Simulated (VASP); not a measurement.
Write the native input for VASP 6.6.1 that does the following.

- Task: single point
- Functional: PBE
- Potentials or basis: VASP PAW PBE potentials, release 64 (W_sv, S, F)
- Cutoff: 520 eV
- k mesh: 1 × 1 × 1
- Occupations: fermi-dirac, width 0.01 eV
- Spin: collinear spin
- Fixed moment: 1 μB
- Dipole correction: no
- Further INCAR settings: LREAL = Auto; ALGO = Normal; EDIFF = 1e-06; NBANDS = 274

The structure of W18S36F (a cell with a defect) lies in POSCAR:

```
W18S36F
1.0
    9.3812494600     -0.0000000900      0.0000000000
   -4.6906246600      8.1244004000      0.0000000000
    0.0000000000      0.0000000000     12.1647637100
W S F
18 36 1
Direct
    0.1116925397      0.2224737180      0.2533202482
    0.2224831295      0.1115754889      0.7468661624
    0.1105465367      0.5561811280      0.2567405482
    0.2224857466      0.4441484961      0.7468675418
    0.1105436052      0.8876156146      0.2567314270
    0.2213156189      0.7772772374      0.7474034295
    0.4442526474      0.2224747439      0.2533240337
    0.5561897908      0.1104381106      0.7434522879
    0.4442541856      0.5550459381      0.2533173697
    0.5550449049      0.4441485834      0.7468669032
    0.4454245810      0.8893418724      0.2527794022
    0.5561911014      0.7790008396      0.7434560324
    0.7773815427      0.2213037957      0.2527834938
    0.8876329394      0.1104372758      0.7434575436
    0.7791062468      0.5561826824      0.2567382773
    0.8893440243      0.4453065309      0.7474045372
    0.7773926720      0.8893424913      0.2527803919
    0.8893482243      0.7772801134      0.7474036126
    0.1122374265      0.2227426045      0.6171877730
    0.2197246077      0.1059706263      0.1271049095
    0.1059955026      0.2196175050      0.8730850256
    0.2228477059      0.1122215777      0.3830030301
    0.1109137962      0.5557010100      0.6186418295
    0.2197208141      0.4470019950      0.1271001734
    0.1115014002      0.5551186578      0.8766161051
    0.2228507022      0.4438870655      0.3830030330
    0.1109183546      0.8884480865      0.6186403830
    0.2208219674      0.7770337132      0.1261427332
    0.1115039556      0.8896271589      0.8766140766
    0.2250785423      0.7791677243      0.3839561977
    0.4438899854      0.2227407755      0.6171842510
    0.5552262497      0.1115020345      0.1235692768
    0.4470100249      0.2196192839      0.8730883906
    0.5558103681      0.1109080747      0.3815449989
    0.4438871494      0.5543981558      0.6171858310
    0.5607512976      0.4470057799      0.1271066737
    0.4470140497      0.5606487462      0.8730854971
    0.5545009676      0.4438866362      0.3830006874
    0.4416686638      0.8874567511      0.6162307104
    0.5552389732      0.7769944162      0.1235668438
    0.4459144501      0.8895808383      0.8740486277
    0.5558219884      0.7781727544      0.3815414160
    0.7791730856      0.2249556442      0.6162299721
    0.8897397152      0.1115011875      0.1235700727
    0.7770471982      0.2207125820      0.8740492979
    0.8885653233      0.1109121459      0.3815446946
    0.7781706140      0.5557022033      0.6186420727
    0.8896866667      0.4459080293      0.1261458237
    0.7769976245      0.5551230060      0.8766160521
    0.8875575476      0.4416481281      0.3839620472
    0.7791721074      0.8874613602      0.6162313331
    0.8896845851      0.7770327135      0.1261423018
    0.7770517209      0.8895806225      0.8740496794
    0.8875649376      0.7791661205      0.3839585502
    0.3333805856      0.3333243910      0.0000999604
```

The input as run:

INCAR

```
PREC = Accurate ; ENCUT = 520
EDIFF = 1E-6 ; ISMEAR = -1
SIGMA = 0.01 ; LREAL = Auto
LASPH = True ; NELM = 200
ALGO = Normal ; ISIF = 2
LWAVE = False ; LCHARG = True
ISPIN = 2 ; MAGMOM = 0.02 0.02 0.03 0.02 0.03 0.03 0.02 0.03 0.02 0.02 0.03 0.03 0.03 0.03 0.03 0.03 0.03 0.03 0.01 0.01 0.01 0.01 0.01 0.01 0 0.01 0.01 0.01 0 0.01 0.01 0 0.01 0.01 0.01 0.01 0.01 0.01 0.01 0 0.01 0.01 0.01 0 0.01 0.01 0.01 0.01 0 0.01 0.01 0.01 0.01 0.01 0.02
LORBIT = 11 ; NUPDOWN = 1.0
LMAXMIX = 4 ; GGA = PE
LELF = True ; LVHAR = True
NBANDS = 274 ; GGA_COMPAT = False
```

KPOINTS

```
Automatic mesh
0
Gamma
  1 1 1
```

Potentials or basis: VASP PAW PBE potentials, release 64 (W_sv, S, F).

Launch:

```bash
$ cat potpaw_PBE.64/W_sv/POTCAR potpaw_PBE.64/S/POTCAR potpaw_PBE.64/F/POTCAR > POTCAR
$ mpirun -np 1 vasp_gam > vasp.out
```

Results of the run:

| Property | Result |
| --- | --- |
| Pressure | 9.1 GPa |
| Largest force | 0.009 eV/Å |
| Net moment | 1.00 μB per cell |
| Site moments | W +0.03, +0.04 (each value once); S +0.01, +0.00 (each value once); F +0.01 μB |
| Valence electrons inside the program's atomic spheres | W 12.10, 12.12 (each value once); S 3.74, 3.72, 3.73 (each value once); F 6.07 |

Caveat: the k points lie up to 0.77 Å⁻¹ apart; the total moment is fixed, so each spin has its own Fermi level and the state may be an excited one.

Run time: 9.6 min on 1 thread of Intel(R) Xeon(R) 6975P-C (Granite Rapids), on a shared host, peak memory 1.3 GiB.
